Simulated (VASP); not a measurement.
TmGa3Hg3As2N4: single point with PBE

Crystal: TmGa3Hg3As2N4.

```
Tm Ga Hg As N
1.0
     2.84400   -1.65574   -0.34422
     2.84400    1.65574   -0.34422
    -2.04146    0.00000   23.47812
Tm Ga Hg As N
1 3 3 2 4
Direct
  0.61933 0.61933 0.52000
  0.37768 0.37768 0.62964
  0.88392 0.88392 0.40920
  0.24999 0.24999 0.87375
  0.77905 0.77905 0.10731
  0.46996 0.46996 0.73950
  0.32482 0.32482 0.30847
  0.01398 0.01398 0.98881
  0.57666 0.57666 0.21104
  0.00352 0.00352 0.58054
  0.23779 0.23779 0.46237
  0.94334 0.94334 0.90539
  0.18067 0.18067 0.79176
```

```yaml
Program: VASP 6.6.1
Task: single point
Functional: PBE
Potentials_or_basis: VASP PAW PBE potentials, release 64 (Tm_3, Ga_d, Hg, As, N), 4f in core
Cutoff: 600 eV
k_mesh: 4 × 4 × 1
Occupations: gaussian, width 0.15 eV
Spin: no spin polarisation
Dipole_correction: no
Further_INCAR_settings: ALGO = Normal; EDIFF = 1e-06; NBANDS = 69
```

The pressure is 0.6 GPa, the largest force is 0.122 eV/Å and the band gap on the k mesh is zero (bands 57 and 58 overlap by 1.58 eV).

Forces in eV/Å, atoms in the order of the input:
```
Tm   0.009  0.000  0.081
Ga   0.011  0.000  0.065
Ga  -0.012  0.000 -0.058
Ga  -0.015  0.000 -0.029
Hg  -0.004  0.000 -0.024
Hg  -0.013  0.000 -0.105
Hg  -0.006  0.000 -0.004
As  -0.003  0.000  0.053
As  -0.002  0.000  0.015
N   -0.009  0.000 -0.024
N   -0.004  0.000 -0.084
N    0.028  0.000 -0.005
N    0.020  0.000  0.120
```

Levels at points of the mesh, in eV from the Fermi level:
```tsv
k point	band 53	band 54	band 55	band 56	band 57	band 58	band 59	band 60	band 61	band 62
(0.00, 0.00, 0.00)	-1.23	-0.30	0.30	0.30	1.23	1.39	2.58	2.96	3.03	3.13
(0.50, 0.00, 0.00)	-2.46	-1.74	-1.63	-0.85	-0.43	-0.11	0.65	1.30	1.36	1.69
(0.50, 0.50, 0.00)	-2.47	-1.93	-1.67	-0.75	-0.43	0.23	0.67	1.30	1.30	1.77
```

Run time: 6.6 min on 1 thread of Intel(R) Xeon(R) Platinum 8488C (Sapphire Rapids), on a shared host, peak memory 0.47 GiB.

Caveat: the k points lie up to 0.55 Å⁻¹ apart, too coarse for converged energies and pressures of a metal; spin-orbit coupling is left out, which moves the levels of the heavy elements; the 4f electrons are frozen in the core, so they carry no moment and show no levels; the run has no spin polarisation. Spin polarisation is off, so any magnetic state and its effect on volume and gap are missing.
